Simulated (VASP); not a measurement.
# LiGeBr3 (P4/mbm) in VASP: further runs

LiGeBr3 is run at these levels: PBE; tasks: single point.

Everything below comes from runs of VASP 6.6.1. Logs are shortened: lines on timing, memory, paths and dates and some standing lists are left out, and cuts for length are marked.

## Step 1: The cell of the first run

The structure is tetragonal, space group P4/mbm (No. 127). Conventional cell: a = 7.557 Å, b = 7.557 Å, c = 5.371 Å, α = 90.00°, β = 90.00°, γ = 90.00°. Li (site symmetry mmm) has 8 Br at 3.21 to 3.78 Å within 4.2 Å. Within 3.5 Å of Ge (site symmetry 4/m) lie 6 Br at 2.69 to 2.82 Å. Within 3.7 Å of Br (site symmetry m2m) lie 2 Ge at 2.82 Å and 2 Li at 3.21 Å and 1 Br at 3.51 Å. Within 3.5 Å of Br (site symmetry 4/m) lie 2 Ge at 2.69 Å.

## Step 2: Single point, PBE

INCAR reads:

```
ALGO = Normal
EDIFF = 1E-6
ENCUT = 520
GGA = PE
ISIF = 2
ISMEAR = 0
LASPH = T
LCHARG = F
LREAL = F
LWAVE = F
NBANDS = 49
NELM = 80
PREC = Accurate
SIGMA = 0.02
```

KPOINTS reads:

```
k-points
0
Gamma
  4 4 6
```

POSCAR reads:

```
LiGeBr3
1.0
    7.5565501581      0.0000000000      0.0000000000
    0.0000000000      7.5565501581      0.0000000000
    0.0000000000      0.0000000000      5.3709689499
Li Ge Br
2 2 6
Direct
    0.0000000000      0.5000000000      0.5000000000
    0.5000000000      0.0000000000      0.5000000000
    0.5000000000      0.5000000000      0.0000000000
    0.0000000000      0.0000000000      0.0000000000
    0.8356236285      0.3356236285      0.0000000000
    0.6643763715      0.8356236285      0.0000000000
    0.5000000000      0.5000000000      0.5000000000
    0.1643763715      0.6643763715      0.0000000000
    0.3356236285      0.1643763715      0.0000000000
    0.0000000000      0.0000000000      0.5000000000
```

Potentials or basis: VASP PAW PBE potentials, release 64 (Li_sv, Ge_d, Br).

Started as:

```sh
$ cat potpaw_PBE.64/Li_sv/POTCAR potpaw_PBE.64/Ge_d/POTCAR potpaw_PBE.64/Br/POTCAR > POTCAR
$ mpirun -np 1 vasp_std > vasp.out
```

OUTCAR:

```text
EDIFF = 1E-6
   ENCUT = 520
   GGA = PE
   ISIF = 2
   ISMEAR = 0
   LASPH = T
   LREAL = F
   NELM = 80
   PREC = Accurate

 ion  position               nearest neighbor table
   1  0.000  0.500  0.500-
   2  0.500  0.000  0.500-
   3  0.500  0.500  0.000-   7 2.69   7 2.69   5 2.82   8 2.82   9 2.82   6 2.82
   4  0.000  0.000  0.000-  10 2.69  10 2.69   8 2.82   9 2.82   5 2.82   6 2.82
   5  0.836  0.336  0.000-   3 2.82   4 2.82
   6  0.664  0.836  0.000-   3 2.82   4 2.82
   7  0.500  0.500  0.500-   3 2.69   3 2.69
   8  0.164  0.664  0.000-   3 2.82   4 2.82
   9  0.336  0.164  0.000-   3 2.82   4 2.82
  10  0.000  0.000  0.500-   4 2.69   4 2.69

  LATTYP: Found a simple tetragonal cell.
 ALAT       =     7.5565501581
 C/A-ratio  =     0.7107699727

  Lattice vectors:

 A1 = (   7.5565501581,   0.0000000000,   0.0000000000)
 A2 = (   0.0000000000,   7.5565501581,   0.0000000000)
 A3 = (   0.0000000000,   0.0000000000,   5.3709689499)

Analysis of symmetry for initial positions (statically):
=====================================================================
 Subroutine PRICEL returns:
 Original cell was already a primitive cell.

 Routine SETGRP: Setting up the symmetry group for a
 simple tetragonal supercell.

 Subroutine GETGRP returns: Found 16 space group operations
 (whereof  8 operations were pure point group operations)
 out of a pool of 16 trial point group operations.

The static configuration has the point symmetry C_4h.
 The point group associated with its full space group is D_4h.

Analysis of symmetry for dynamics (positions and initial velocities):
=====================================================================
 Subroutine PRICEL returns:
 Original cell was already a primitive cell.

 Routine SETGRP: Setting up the symmetry group for a
 simple tetragonal supercell.

 Subroutine GETGRP returns: Found 16 space group operations
 (whereof  8 operations were pure point group operations)
 out of a pool of 16 trial point group operations.

The dynamic configuration has the point symmetry C_4h.
 The point group associated with its full space group is D_4h.

 Subroutine INISYM returns: Found 16 space group operations
 (whereof  8 operations are pure point group operations),
 and found     1 'primitive' translations

----------------------------------------------------------------------------------------

                                     Primitive cell

  volume of cell :     306.6901

  direct lattice vectors                    reciprocal lattice vectors
     7.556550158  0.000000000  0.000000000     0.132335521  0.000000000  0.000000000
     0.000000000  7.556550158  0.000000000     0.000000000  0.132335521  0.000000000
     0.000000000  0.000000000  5.370968950     0.000000000  0.000000000  0.186186144

  length of vectors
     7.556550158  7.556550158  5.370968950     0.132335521  0.132335521  0.186186144

  position of ions in fractional coordinates (direct lattice)
     0.000000000  0.500000000  0.500000000
     0.500000000  0.000000000  0.500000000
     0.500000000  0.500000000  0.000000000
     0.000000000  0.000000000  0.000000000
     0.835623629  0.335623629  0.000000000
     0.664376371  0.835623629  0.000000000
     0.500000000  0.500000000  0.500000000
     0.164376371  0.664376371  0.000000000
     0.335623629  0.164376371  0.000000000
     0.000000000  0.000000000  0.500000000

  ion indices of the primitive-cell ions
   primitive index   ion index
                 1           1
                 2           2
                 3           3
                 4           4
                 5           5
                 6           6
                 7           7
                 8           8
                 9           9
                10          10

----------------------------------------------------------------------------------------

 KPOINTS: k-points

Automatic generation of k-mesh.
 Grid dimensions read from file:
 generate k-points for:    4    4    6

 Generating k-lattice:

  Cartesian coordinates                     Fractional coordinates (reciprocal lattice)
     0.033083880  0.000000000  0.000000000     0.250000000  0.000000000  0.000000000
     0.000000000  0.033083880  0.000000000     0.000000000  0.250000000  0.000000000
     0.000000000  0.000000000  0.031031024     0.000000000  0.000000000  0.166666667

  Length of vectors
     0.033083880  0.033083880  0.031031024

  Shift w.r.t. Gamma in fractional coordinates (k-lattice)
     0.000000000  0.000000000  0.000000000

 Subroutine IBZKPT returns following result:
 ===========================================

 Found     24 irreducible k-points:

 Following reciprocal coordinates:
            Coordinates               Weight
  0.000000  0.000000  0.000000      1.000000
  0.250000  0.000000  0.000000      4.000000
  0.500000  0.000000  0.000000      2.000000
  0.250000  0.250000  0.000000      4.000000
  0.500000  0.250000  0.000000      4.000000
  0.500000  0.500000  0.000000      1.000000
[... 16 lines left out ...]
  0.500000  0.250000  0.500000      4.000000
  0.500000  0.500000  0.500000      1.000000
   k-points           NKPTS =     24   k-points in BZ     NKDIM =     24   number of bands    NBANDS=     49
   number of dos      NEDOS =    301   number of ions     NIONS =     10
   total plane-waves  NPLWV = 125440
   dimension x,y,z NGX =    56 NGY =   56 NGZ =   40
   dimension x,y,z NGXF=   112 NGYF=  112 NGZF=   80
   ions per type =               2   2   6
   NGX,Y,Z   is equivalent  to a cutoff of  12.32, 12.32, 12.38 a.u.
   NGXF,Y,Z  is equivalent  to a cutoff of  24.64, 24.64, 24.76 a.u.
 SYSTEM =  unknown system
   PREC   = accura    normal or accurate (medium, high low for compatibility)
   ISTART =      0    job   : 0-new  1-cont  2-samecut
   ICHARG =      2    charge: 1-file 2-atom 10-const
   ISPIN  =      1    spin polarized calculation?
   LNONCOLLINEAR =      F non collinear calculations
   LSORBIT =      F    spin-orbit coupling
   LASPH  =      T    aspherical Exc in radial PAW
   ENCUT  =  520.0 eV  38.22 Ry    6.18 a.u.  14.05 14.05  9.99*2*pi/ulx,y,z
   NELM   =     80;   NELMIN=  2; NELMDL= -5     # of ELM steps
   EDIFF  = 0.1E-05   stopping-criterion for ELM
   LREAL  =      F    real-space projection
   EDIFFG = 0.1E-04   stopping-criterion for IOM
   NSW    =      0    number of steps for IOM
   IBRION =     -1    ionic relax: 0-MD 1-quasi-New 2-CG
   NFREE  =      0    steps in history (QN), initial steepest desc. (CG)
   ISIF   =      2    stress and relaxation
   ISYM   =      2    0-nonsym 1-usesym 2-fastsym
   POTIM  = 0.5000    time-step for ionic-motion
   TEBEG  =    0.0;   TEEND  =   0.0 temperature during run
   PSTRESS=    0.0 pullay stress
   NELECT =      76.0000    total number of electrons
   NUPDOWN=      -1.0000    fix difference up-down
   EMIN   =  10.00;   EMAX   =-10.00  energy-range for DOS
   EFERMI =   0.00;   METHOD = LEGACY
   ISMEAR =     0;   SIGMA  =   0.02  broadening in eV -4-tet -1-fermi 0-gaus
   EFERMI_NEDOS =   21; number of points for ismear=-14 and -15
   IALGO  =     38    algorithm
   IMIX   =      4    mixing-type and parameters
     AMIX     =   0.40;   BMIX     =  1.00
     AMIX_MAG =   1.60;   BMIX_MAG =  1.00
  volume/ion in A,a.u.               =      30.67       206.96
  Fermi-wavevector in a.u.,A,eV,Ry     =   1.028283  1.943174 14.386344  1.057366
  Thomas-Fermi vector in A             =   2.162272
   LORBIT       =      0    0 simple, 1 ext, 2 COOP (PROOUT), +10 PAW based schemes
   GGA     = PE    functional components
   LHFCALC =     F    Hartree Fock is set to
   AEXX    =    0.0000 exact exchange contribution
   IVDW    =     0    specifies the selected vdW correction
   LEPSILON=     F    determine dielectric tensor
   LRPA    =     F    only Hartree local field effects (RPA)
 non-spin polarized calculation
 Gauss-broadening in eV      SIGMA  =   0.02
  energy-cutoff  :      520.00
  volume of cell :      306.69
 maximum number of plane-waves:      8316
   NGX = 29   NGY = 29   NGZ = 19

 number of electron      75.9999907 magnetization

 Free energy of the ion-electron system (eV)
  ---------------------------------------------------
  ext. energy  EPLUGINS =         0.00000000
  ---------------------------------------------------
  free energy    TOTEN  =       -30.56120487 eV

  energy without entropy =      -30.56120487  energy(sigma->0) =      -30.56120487

 E-fermi :   1.6508     XC(G=0):  -7.7121

 val. band max:        1.5570207073   @ k =   0.0000   0.0000   0.5000
 cond. band min:       2.5467245200   @ k =   0.0000   0.0000   0.5000
 fundamental gap:      0.9897038127
 Fermi energy:         1.6508073667

 k-point     1 :       0.0000    0.0000    0.0000
  band No.  band energies     occupation
      1     -46.7302      2.00000
      2     -46.7301      2.00000
      3     -23.6773      2.00000
      4     -23.6758      2.00000
      5     -23.6722      2.00000
      6     -23.6717      2.00000
[... 41 lines left out ...]
     48       7.0208      0.00000
     49       7.0220      0.00000

 k-point     2 :       0.2500    0.0000    0.0000
  band No.  band energies     occupation
      1     -46.7302      2.00000
      2     -46.7301      2.00000
      3     -23.6771      2.00000
      4     -23.6760      2.00000
      5     -23.6721      2.00000
      6     -23.6718      2.00000
[... 41 lines left out ...]
     48       6.8143      0.00000
     49       6.8643      0.00000

 k-point     3 :       0.5000    0.0000    0.0000
  band No.  band energies     occupation
      1     -46.7301      2.00000
      2     -46.7301      2.00000
      3     -23.6765      2.00000
      4     -23.6765      2.00000
      5     -23.6719      2.00000
      6     -23.6719      2.00000
[... 41 lines left out ...]
     48       6.5308      0.00000
     49       6.6489      0.00000

 k-point     4 :       0.2500    0.2500    0.0000
  band No.  band energies     occupation
      1     -46.7302      2.00000
      2     -46.7301      2.00000
      3     -23.6769      2.00000
      4     -23.6762      2.00000
      5     -23.6721      2.00000
      6     -23.6718      2.00000
[... 977 lines left out ...]
     48       6.2684      0.00000
     49       6.8960      0.00000

 k-point    23 :       0.5000    0.2500    0.5000
  band No.  band energies     occupation
      1     -46.7302      2.00000
      2     -46.7302      2.00000
      3     -23.6765      2.00000
      4     -23.6765      2.00000
      5     -23.6704      2.00000
      6     -23.6704      2.00000
[... 41 lines left out ...]
     48       5.8993      0.00000
     49       7.1847      0.00000

 k-point    24 :       0.5000    0.5000    0.5000
  band No.  band energies     occupation
      1     -46.7301      2.00000
      2     -46.7301      2.00000
      3     -23.6766      2.00000
      4     -23.6766      2.00000
      5     -23.6704      2.00000
      6     -23.6704      2.00000
[... 41 lines left out ...]
     48       5.7242      0.00000
     49       7.2113      0.00000

------------------------ aborting loop because EDIFF is reached ----------------------------------------

  FORCE on cell =-STRESS in cart. coord.  units (eV):
  Direction    XX          YY          ZZ          XY          YZ          ZX
  --------------------------------------------------------------------------------------
  -------------------------------------------------------------------------------------
  Total       -0.0285495     -0.0285495      0.0209515      0.0000000      0.0000000      0.0000000
  in kB       -0.1491454     -0.1491454      0.1094528      0.0000000      0.0000000      0.0000000
  external PRESSURE =      -0.0629460 kB  Pullay stress =       0.0000000 kB

 VOLUME and BASIS-vectors are now :
 -----------------------------------------------------------------------------
  energy-cutoff  :      520.00
  volume of cell :      306.69
      direct lattice vectors                 reciprocal lattice vectors
     7.556550158  0.000000000  0.000000000     0.132335521  0.000000000  0.000000000
     0.000000000  7.556550158  0.000000000     0.000000000  0.132335521  0.000000000
     0.000000000  0.000000000  5.370968950     0.000000000  0.000000000  0.186186144

 POSITION                                       TOTAL-FORCE (eV/Angst)
 -----------------------------------------------------------------------------------
      0.00000      3.77828      2.68548        -0.000000      0.000000      0.000000
      3.77828      0.00000      2.68548        -0.000000      0.000000      0.000000
      3.77828      3.77828      0.00000        -0.000000      0.000000      0.000000
      0.00000      0.00000      0.00000        -0.000000      0.000000      0.000000
      6.31443      2.53616      0.00000        -0.001912     -0.001912      0.000000
      5.02039      6.31443      0.00000         0.001912     -0.001912      0.000000
      3.77828      3.77828      2.68548        -0.000000      0.000000      0.000000
      1.24212      5.02039      0.00000         0.001912      0.001912      0.000000
      2.53616      1.24212      0.00000        -0.001912      0.001912     -0.000000
      0.00000      0.00000      2.68548        -0.000000      0.000000      0.000000
 -----------------------------------------------------------------------------------
    total drift:                                0.000000      0.000000      0.000000

  FREE ENERGIE OF THE ION-ELECTRON SYSTEM (eV)
  ---------------------------------------------------
  free  energy   TOTEN  =       -30.5612048724 eV

  energy  without entropy=      -30.5612048724  energy(sigma->0) =      -30.56120487
```

Wall time 6.2 min (1 thread of Intel Xeon Platinum 8488C (Sapphire Rapids), shared host); peak memory 0.53 GiB.

Results:

```yaml
Free_energy: -30.5612 eV
Band_gap_on_the_k_mesh: 0.99 eV
```

Forces on the atoms (eV/Å):
```
Li   0.000  0.000  0.000
Li   0.000  0.000  0.000
Ge   0.000  0.000  0.000
Ge   0.000  0.000  0.000
Br  -0.002 -0.002  0.000
Br   0.002 -0.002  0.000
Br   0.000  0.000  0.000
Br   0.002  0.002  0.000
Br  -0.002  0.002  0.000
Br   0.000  0.000  0.000
```

Caveat: the cutoff is under 1.25 times the usual one of these potentials, so pressure, stress and relaxed cells hold a basis-set (Pulay) error. A k mesh can miss the band edges.

(Part 1 of 2 ends here.)
